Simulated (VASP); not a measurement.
# B3C2 (R-3m) in VASP: further runs

Runs on B3C2. Level: PBE. Tasks: single point, relaxation of cell and atoms.

Everything below comes from runs of VASP 6.6.1. Logs are shortened: lines on timing, memory, paths and dates and some standing lists are left out, and cuts for length are marked.

**1. The cell of the first run**

It takes space group R-3m (No. 166, trigonal). The conventional cell has a = 2.739 Å, b = 2.739 Å, c = 21.664 Å, α = 90.00°, β = 90.00°, γ = 120.00°. Within 2.1 Å of B (site symmetry 3m) lie 3 C at 1.58 Å. B (site symmetry -3m) has 2 C at 1.52 Å within 2.0 Å. C (site symmetry 3m) has 4 B at 1.52 to 1.58 Å within 2.0 Å.

**2. Single point, PBE**

Input file INCAR:

```
SYSTEM = B3C2
ALGO = Normal
EDIFF = 1E-7
ENCUT = 520
GGA = PE
ISIF = 2
ISMEAR = 0
LASPH = .TRUE.
LCHARG = .TRUE.
LELF = .TRUE.
LREAL = .FALSE.
LVHAR = .TRUE.
LWAVE = .FALSE.
NBANDS = 28
NELM = 60
PREC = Accurate
SIGMA = 0.2
```

Input file KPOINTS:

```
k-points
0
G
  8 6 8
  0 0 0
```

Input file POSCAR:

```
B3C2
1.0
    1.3696111115      2.3722360317      0.0000000000
   -4.1088333345      2.3722360317      0.0000000000
    0.0000000000     -1.5814906878      7.2212890586
B C
6 4
Direct
    0.6081566664      0.2027188888      0.2163133328
    0.1081566664      0.7027188888      0.2163133328
    0.8918433336      0.2972811112      0.7836866672
    0.3918433336      0.7972811112      0.7836866672
    0.5000000000      0.5000000000      0.0000000000
    0.0000000000      0.0000000000      0.0000000000
    0.3946039481      0.4648679827      0.7892078962
    0.8946039481      0.9648679827      0.7892078962
    0.1053960519      0.0351320173      0.2107921038
    0.6053960519      0.5351320173      0.2107921038
```

Potentials or basis: VASP PAW PBE potentials, release 64 (B, C).

Run with:

```console
$ cat potpaw_PBE.64/B/POTCAR potpaw_PBE.64/C/POTCAR > POTCAR
$ mpirun -np 1 vasp_std > vasp.out
```

OUTCAR:

```text
SYSTEM = B3C2
   EDIFF = 1E-7
   ENCUT = 520
   GGA = PE
   ISIF = 2
   ISMEAR = 0
   LASPH = .TRUE.
   LREAL = .FALSE.
   NELM = 60
   PREC = Accurate

 ion  position               nearest neighbor table
   1  0.608  0.203  0.216-   9 1.58  10 1.58   9 1.58
   2  0.108  0.703  0.216-  10 1.58   9 1.58  10 1.58
   3  0.892  0.297  0.784-   7 1.58   8 1.58   7 1.58
   4  0.392  0.797  0.784-   8 1.58   7 1.58   8 1.58
   5  0.500  0.500  0.000-   7 1.52  10 1.52
   6  0.000  0.000  0.000-   8 1.52   9 1.52
   7  0.395  0.465  0.789-   5 1.52   3 1.58   4 1.58   3 1.58
   8  0.895  0.965  0.789-   6 1.52   4 1.58   3 1.58   4 1.58
   9  0.105  0.035  0.211-   6 1.52   1 1.58   2 1.58   1 1.58
  10  0.605  0.535  0.211-   5 1.52   2 1.58   1 1.58   2 1.58

  LATTYP: Found a base centered monoclinic cell.
 ALAT       =    14.5289082682
 B/A-ratio  =     0.1885359982
 C/A-ratio  =     0.3265539279
 COS(beta)  =    -0.1088513093

  Lattice vectors:

 A1 = (   0.0000000000,  -1.5814906878,   7.2212890586)
 A2 = (   1.3696111115,   0.7907453439,   7.2212890586)
 A3 = (  -4.1088333345,   2.3722360317,   0.0000000000)

Analysis of symmetry for initial positions (statically):
=====================================================================
 Subroutine PRICEL returns following result:

  LATTYP: Found a trigonal (rhomboedric) cell.
 ALAT       =     7.3924372479
 COS(alpha) =     0.9313486244

  Lattice vectors:

 A1 = (  -1.3696111115,   0.7907453439,   7.2212890586)
 A2 = (   0.0000000000,  -1.5814906878,   7.2212890586)
 A3 = (   1.3696111115,   0.7907453439,   7.2212890586)

   2 primitive cells build up your supercell.

 Routine SETGRP: Setting up the symmetry group for a
 base centered monoclinic supercell.

 Subroutine GETGRP returns: Found  4 space group operations
 (whereof  4 operations were pure point group operations)
 out of a pool of  4 trial point group operations.

The static configuration has the point symmetry C_2h.

Analysis of symmetry for dynamics (positions and initial velocities):
=====================================================================
 Subroutine PRICEL returns following result:

  LATTYP: Found a trigonal (rhomboedric) cell.
 ALAT       =     7.3924372479
 COS(alpha) =     0.9313486244

  Lattice vectors:

 A1 = (  -1.3696111115,   0.7907453439,   7.2212890586)
 A2 = (   0.0000000000,  -1.5814906878,   7.2212890586)
 A3 = (   1.3696111115,   0.7907453439,   7.2212890586)

   2 primitive cells build up your supercell.

 Routine SETGRP: Setting up the symmetry group for a
 base centered monoclinic supercell.

 Subroutine GETGRP returns: Found  4 space group operations
 (whereof  4 operations were pure point group operations)
 out of a pool of  4 trial point group operations.

The dynamic configuration has the point symmetry C_2h.

 Subroutine INISYM returns: Found  4 space group operations
 (whereof  4 operations are pure point group operations),
 and found     2 'primitive' translations

----------------------------------------------------------------------------------------

                                     Primitive cell

  volume of cell :      46.9245

  direct lattice vectors                    reciprocal lattice vectors
    -1.369611111  0.790745344  7.221289059    -0.365067132  0.210771607  0.046159810
     0.000000000 -1.581490688  7.221289059     0.000000000 -0.421543214  0.046159810
     1.369611112  0.790745344  7.221289059     0.365067132  0.210771607  0.046159810

  length of vectors
     7.392437248  7.392437248  7.392437248     0.424062978  0.424062978  0.424062978

  position of ions in fractional coordinates (direct lattice)
     0.405437778  0.405437778  0.405437778
     0.594562222  0.594562222  0.594562222
     1.000000000  0.000000000  1.000000000
     0.929735965  0.929735965  0.929735965
     0.070264035  0.070264035  0.070264035

  ion indices of the primitive-cell ions
   primitive index   ion index
                 1           1
                 2           3
                 3           5
                 4           7
                 5          10

----------------------------------------------------------------------------------------

 KPOINTS: k-points

Automatic generation of k-mesh.
 Grid dimensions read from file:
 generate k-points for:    8    6    8

 Generating k-lattice:

  Cartesian coordinates                     Fractional coordinates (reciprocal lattice)
     0.022816696  0.039519676  0.008654964     0.125000000  0.000000000 -0.000000000
    -0.030422261  0.017564301  0.003846651     0.000000000  0.166666667  0.000000000
     0.000000000  0.000000000  0.017309929     0.000000000  0.000000000  0.125000000

  Length of vectors
     0.046446903  0.035338581  0.017309929

  Shift w.r.t. Gamma in fractional coordinates (k-lattice)
     0.000000000  0.000000000  0.000000000

 Subroutine IBZKPT returns following result:
 ===========================================

 Found    114 irreducible k-points:

 Following reciprocal coordinates:
            Coordinates               Weight
  0.000000  0.000000  0.000000      1.000000
  0.125000 -0.000000  0.000000      4.000000
  0.250000 -0.000000  0.000000      4.000000
  0.375000 -0.000000  0.000000      4.000000
  0.500000 -0.000000  0.000000      2.000000
  0.000000  0.166667 -0.000000      2.000000
[... 16 lines left out ...]
  0.125000  0.500000 -0.000000      4.000000
  0.250000  0.500000  0.000000      4.000000
 [... further k-points ...]
   k-points           NKPTS =    114   k-points in BZ     NKDIM =    114   number of bands    NBANDS=     28
   number of dos      NEDOS =    301   number of ions     NIONS =     10
   total plane-waves  NPLWV =  40320
   dimension x,y,z NGX =    20 NGY =   36 NGZ =   56
   dimension x,y,z NGXF=    40 NGYF=   72 NGZF=  112
   ions per type =               6   4
   NGX,Y,Z   is equivalent  to a cutoff of  12.14, 12.61, 12.59 a.u.
   NGXF,Y,Z  is equivalent  to a cutoff of  24.28, 25.23, 25.19 a.u.
 SYSTEM =  B3C2
   PREC   = accura    normal or accurate (medium, high low for compatibility)
   ISTART =      0    job   : 0-new  1-cont  2-samecut
   ICHARG =      2    charge: 1-file 2-atom 10-const
   ISPIN  =      1    spin polarized calculation?
   LNONCOLLINEAR =      F non collinear calculations
   LSORBIT =      F    spin-orbit coupling
   LASPH  =      T    aspherical Exc in radial PAW
   ENCUT  =  520.0 eV  38.22 Ry    6.18 a.u.   5.09  8.82 13.75*2*pi/ulx,y,z
   NELM   =     60;   NELMIN=  2; NELMDL= -5     # of ELM steps
   EDIFF  = 0.1E-06   stopping-criterion for ELM
   LREAL  =      F    real-space projection
   EDIFFG = 0.1E-05   stopping-criterion for IOM
   NSW    =      0    number of steps for IOM
   IBRION =     -1    ionic relax: 0-MD 1-quasi-New 2-CG
   NFREE  =      0    steps in history (QN), initial steepest desc. (CG)
   ISIF   =      2    stress and relaxation
   ISYM   =      2    0-nonsym 1-usesym 2-fastsym
   POTIM  = 0.5000    time-step for ionic-motion
   TEBEG  =    0.0;   TEEND  =   0.0 temperature during run
   PSTRESS=    0.0 pullay stress
   NELECT =      34.0000    total number of electrons
   NUPDOWN=      -1.0000    fix difference up-down
   EMIN   =  10.00;   EMAX   =-10.00  energy-range for DOS
   EFERMI =   0.00;   METHOD = LEGACY
   ISMEAR =     0;   SIGMA  =   0.20  broadening in eV -4-tet -1-fermi 0-gaus
   EFERMI_NEDOS =   21; number of points for ismear=-14 and -15
   IALGO  =     38    algorithm
   IMIX   =      4    mixing-type and parameters
     AMIX     =   0.40;   BMIX     =  1.00
     AMIX_MAG =   1.60;   BMIX_MAG =  1.00
  volume/ion in A,a.u.               =       9.38        63.33
  Fermi-wavevector in a.u.,A,eV,Ry     =   1.167055  2.205413 18.531359  1.362016
  Thomas-Fermi vector in A             =   2.303560
   LORBIT       =      0    0 simple, 1 ext, 2 COOP (PROOUT), +10 PAW based schemes
   GGA     = PE    functional components
   LHFCALC =     F    Hartree Fock is set to
   AEXX    =    0.0000 exact exchange contribution
   IVDW    =     0    specifies the selected vdW correction
   LEPSILON=     F    determine dielectric tensor
   LRPA    =     F    only Hartree local field effects (RPA)
 non-spin polarized calculation
 Gauss-broadening in eV      SIGMA  =   0.20
  energy-cutoff  :      520.00
  volume of cell :       93.85
 maximum number of plane-waves:      2552
   NGX = 11   NGY = 17   NGZ = 27

 number of electron      34.0000004 magnetization

 Free energy of the ion-electron system (eV)
  ---------------------------------------------------
  ext. energy  EPLUGINS =         0.00000000
  ---------------------------------------------------
  free energy    TOTEN  =       -75.17289236 eV

  energy without entropy =      -75.16032607  energy(sigma->0) =      -75.16660921

 E-fermi :   3.8187     XC(G=0):  -9.8584

 val. band max:        3.6296075062   @ k =   0.3750   0.3333  -0.0000
 cond. band min:       3.8698086630   @ k =   0.2500   0.3333   0.1250
 fundamental gap:      0.2402011568
 Fermi energy:         3.8186706874

 k-point     1 :       0.0000    0.0000    0.0000
  band No.  band energies     occupation
      1     -13.2084      2.00000
      2     -11.8808      2.00000
      3      -9.6233      2.00000
      4      -8.8565      2.00000
      5      -6.3550      2.00000
      6      -4.9616      2.00000
[... 20 lines left out ...]
     27      11.1368      0.00000
     28      11.9780      0.00000

 k-point     2 :       0.1250   -0.0000    0.0000
  band No.  band energies     occupation
      1     -12.9798      2.00000
      2     -11.6739      2.00000
      3      -9.4621      2.00000
      4      -8.7200      2.00000
      5      -6.1353      2.00000
      6      -4.7118      2.00000
[... 674 lines left out ...]
 k-point    24 :       0.2500    0.5000    0.0000
  band No.  band energies     occupation
      1     -11.1672      2.00000
      2     -11.1638      2.00000
      3     -10.0692      2.00000
      4     -10.0629      2.00000
      5      -3.4706      2.00000
      6      -3.4670      2.00000
[... 20 lines left out ...]
     27      12.7199      0.00000
     28      12.7775      0.00000

 [... further k-points ...]
[... 5 lines left out ...]
  --------------------------------------------------------------------------------------
  -------------------------------------------------------------------------------------
  Total        0.1207687      0.0265782      0.1069132     -0.0815713      0.0554276     -0.0960047
  in kB        2.0617451      0.4537399      1.8252067     -1.3925734      0.9462526     -1.6389790
  external PRESSURE =       1.4468972 kB  Pullay stress =       0.0000000 kB

 VOLUME and BASIS-vectors are now :
 -----------------------------------------------------------------------------
  energy-cutoff  :      520.00
  volume of cell :       93.85
      direct lattice vectors                 reciprocal lattice vectors
     1.369611112  2.372236032  0.000000000     0.182533566  0.316157410  0.069239716
    -4.108833334  2.372236032  0.000000000    -0.182533566  0.105385803  0.023079905
     0.000000000 -1.581490688  7.221289059     0.000000000  0.000000000  0.138479431

 POSITION                                       TOTAL-FORCE (eV/Angst)
 -----------------------------------------------------------------------------------
      0.00000      1.58149      1.56206         0.032881     -0.018984     -0.004800
     -2.73922      1.58149      1.56206         0.032881     -0.018984     -0.004800
      0.00000      1.58149      5.65923        -0.032881      0.018984      0.004800
     -2.73922      1.58149      5.65923        -0.032881      0.018984      0.004800
     -1.36961      2.37224      0.00000        -0.000000     -0.000000     -0.000000
      0.00000      0.00000      0.00000        -0.000000     -0.000000     -0.000000
     -1.36961      0.79075      5.69910         0.049562     -0.028615     -0.028068
     -2.73922      3.16298      5.69910         0.049562     -0.028615     -0.028068
      0.00000      0.00000      1.52219        -0.049562      0.028615      0.028068
     -1.36961      2.37224      1.52219        -0.049562      0.028615      0.028068
 -----------------------------------------------------------------------------------
    total drift:                                0.000000     -0.000000     -0.000000

  FREE ENERGIE OF THE ION-ELECTRON SYSTEM (eV)
  ---------------------------------------------------
  free  energy   TOTEN  =       -75.1728923556 eV

  energy  without entropy=      -75.1603260704  energy(sigma->0) =      -75.16660921
```

Wall time 3.3 min (1 thread of Intel Xeon Platinum 8488C (Sapphire Rapids), shared host); peak memory 0.33 GiB.

What came out:

- Free energy: -75.1729 eV
- Pressure: 0.1 GPa
- Largest force: 0.064 eV/Å
- Band gap on the k mesh: zero (bands 17 and 18 overlap by 4.09 eV)

Forces on the atoms (eV/Å):
```
B    0.033 -0.019 -0.005
B    0.033 -0.019 -0.005
B   -0.033  0.019  0.005
B   -0.033  0.019  0.005
B    0.000  0.000  0.000
B    0.000  0.000  0.000
C    0.050 -0.029 -0.028
C    0.050 -0.029 -0.028
C   -0.050  0.029  0.028
C   -0.050  0.029  0.028
```

Caveat: this functional lacks dispersion, which binds layers or chains, so the pressure and a relaxed spacing across them are unreliable.

**3. Relaxation of cell and atoms, PBE**

Input file INCAR:

```
ALGO     = Normal         # electronic algorithm
EDIFF    = 1E-6           # SCF threshold, eV
EDIFFG   = -0.01          # ionic threshold
ENCUT    = 600            # plane-wave cutoff, eV
GGA      = PE             # functional
IBRION   = 2              # ionic algorithm
ISIF     = 3              # what is computed and relaxed
ISMEAR   = 0              # smearing method
LASPH    = T              # aspherical terms in the spheres
LCHARG   = F              # write CHGCAR
LREAL    = F              # projectors in reciprocal space
LWAVE    = F              # write WAVECAR
NELM     = 80             # most SCF steps
NSW      = 100            # ionic steps
PREC     = Accurate       # precision mode
SIGMA    = 0.1            # smearing width, eV
```

Input file KPOINTS:

```
k-points
0
Gamma
  12 12 12
```

Input file POSCAR:

```
B3C2
1.0
    1.3695436951      0.7907064211      6.8274998485
   -1.3695436951      0.7907064211      6.8274998485
    0.0000000000     -1.5814128421      6.8274998485
B C
3 2
Direct
    0.4094833256      0.4094833256      0.4094833256
    0.5905166744      0.5905166744      0.5905166744
    0.0000000000      0.0000000000      0.0000000000
    0.9257014440      0.9257014440      0.9257014440
    0.0742985560      0.0742985560      0.0742985560
```

Potentials or basis: VASP PAW PBE potentials, release 64 (B, C).

Run with:

```console
$ cat potpaw_PBE.64/B/POTCAR potpaw_PBE.64/C/POTCAR > POTCAR
$ mpirun -np 1 vasp_std > vasp.out
```

Run time: 12 min. Hardware: 1 thread of Intel Xeon Platinum 8488C (Sapphire Rapids), shared host; peak memory 0.49 GiB.

It converged, with:

- Free energy: -37.5903 eV
- Relaxed volume: 8.88 Å³/atom
- Relaxed cell: a = 7.017 Å, b = 7.017 Å, c = 7.017 Å, α = 22.51°, β = 22.51°, γ = 22.51°
- Space group after relaxing (to 0.1 Å): R-3m (No. 166)
- Energy gained by relaxing: 0.0 meV/atom
- Ionic steps: 5
- Pressure after relaxing: 0.0 GPa
- Largest force after relaxing: 0.007 eV/Å
- Band gap on the k mesh: zero (an odd number of electrons rules out a gap without spin polarisation)

Forces on the atoms (eV/Å):
```
B    0.000  0.000 -0.007
B    0.000  0.000  0.007
B    0.000  0.000  0.000
C    0.000  0.000  0.003
C    0.000  0.000 -0.003
```

Step by step:
```csv
step,energy change (eV),largest force (eV/Å),pressure (GPa),volume (Å³)
1,0.0000,0.0253,0.15,44.36
2,-0.0001,0.0310,-0.04,44.42
3,-0.0001,0.0281,-0.04,44.41
4,-0.0001,0.0128,0.03,44.43
5,-0.0001,0.0067,0.00,44.42
```

Final structure:
```xyz
5
Lattice="1.3696 0.7907 6.8362 -1.3696 0.7907 6.8362 0.0000 -1.5815 6.8362" Properties=species:S:1:pos:R:3 pbc="T T T"
B     0.0000    0.0000    8.3997
B     0.0000    0.0000   12.1088
B     0.0000    0.0000    0.0000
C     0.0000    0.0000   18.9858
C     0.0000    0.0000    1.5228
```

Levels at points of the mesh, in eV from the Fermi level:
```
           k point  band 6  band 7  band 8  band 9  band 10  band 11
(0.00, 0.00, 0.00)   -1.57   -0.82   -0.82    2.56     6.63     6.63
(0.50, 0.00, 0.00)   -4.27   -3.46   -3.25   -1.77     3.07     5.30
(0.50, 0.50, 0.00)   -4.28   -3.44   -3.19   -1.74     2.55     5.27
(0.50, 0.50, 0.50)   -1.57   -0.82   -0.82    4.37     5.29     6.65
```

Caveat: an odd number of electrons without spin polarisation forces a metal; a magnetic or distorted state may lie lower.

The gap in the log of VASP goes by the Fermi energy; the results here count the filled bands.